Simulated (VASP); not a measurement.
The system is N.

```
N
1.0
     5.64900    0.00000    0.00000
     0.00000    5.64900    0.00000
     0.00000    0.00000    5.64900
N
4
Direct
  0.03000 0.03000 0.03000
  0.47000 0.97000 0.53000
  0.53000 0.47000 0.97000
  0.97000 0.53000 0.47000
```

```yaml
Program: VASP 6.6.1
Task: relaxation of cell and atoms
Functional: PBEsol
Potentials_or_basis: VASP PAW PBE potentials, release 64 (N)
Cutoff: 600 eV
k_mesh: 8 × 8 × 8
Occupations: gaussian, width 0.1 eV
Spin: no spin polarisation
```

At the start: pressure -4.1 GPa; volume 45.07 Å³/atom.

Task: Where does the relaxation end?

Result: Over 22 steps the energy falls by 4621.7 meV/atom and the volume is 7.33 Å³/atom (-83.7 %); space group P2_13 (No. 198, to 0.1 Å) before, P4_332 (No. 212, to 0.1 Å).

The path:
```csv
step,energy change (eV),largest force (eV/Å),pressure (GPa),volume (Å³)
1,0.0000,0.3728,-4.09,180.27
2,-0.9357,0.5199,-6.30,151.88
3,-5.9570,1.1982,-20.01,84.88
4,-6.2609,2.9564,394.36,15.88
5,-9.2209,1.4823,-29.86,62.44
6,-15.3300,2.0430,-22.71,34.02
7,-15.0114,2.1022,61.03,23.81
8,-15.7724,2.0629,-2.16,29.52
9,-15.7696,2.0674,8.55,28.08
10,-16.0160,2.3067,61.13,23.84
11,-16.0594,2.3426,43.62,24.96
12,-16.7174,2.1384,44.51,24.95
13,-17.9001,0.4629,44.69,24.92
14,-17.9442,0.0747,44.91,24.91
15,-18.4191,0.0935,13.25,27.65
16,-18.4806,0.1042,-2.76,29.71
17,-18.4843,0.1024,-0.10,29.32
18,-18.4842,0.1019,0.55,29.23
19,-18.4850,0.0829,0.54,29.23
20,-18.4866,0.0258,0.50,29.23
21,-18.4867,0.0005,0.48,29.24
22,-18.4868,0.0001,-0.09,29.32
```

Final structure:
```cif
data_structure
_symmetry_space_group_name_H-M 'P 1'
_symmetry_Int_Tables_number 1
_cell_length_a 3.0835
_cell_length_b 3.0835
_cell_length_c 3.0835
_cell_angle_alpha 90.000
_cell_angle_beta 90.000
_cell_angle_gamma 90.000
_cell_volume 29.32
loop_
_atom_site_label
_atom_site_type_symbol
_atom_site_fract_x
_atom_site_fract_y
_atom_site_fract_z
_atom_site_occupancy
N1 N 0.12500 0.12500 0.12500 1
N2 N 0.37500 0.87500 0.62500 1
N3 N 0.62500 0.37500 0.87500 1
N4 N 0.87500 0.62500 0.37500 1
```

Caveat: the volume moved by over 15 % at a fixed basis, so the end points are rough; the PAW data sets were made with another functional, which shifts forces and pressure a little.

Time and hardware: the PBEsol cell relaxation behind this (4 atoms in its input) took 19 min on one MPI rank of Intel Xeon Platinum 8488C (Sapphire Rapids). Launch command: `mpirun -np 1 vasp_std > vasp.out`. The host was shared, so the time is rough.
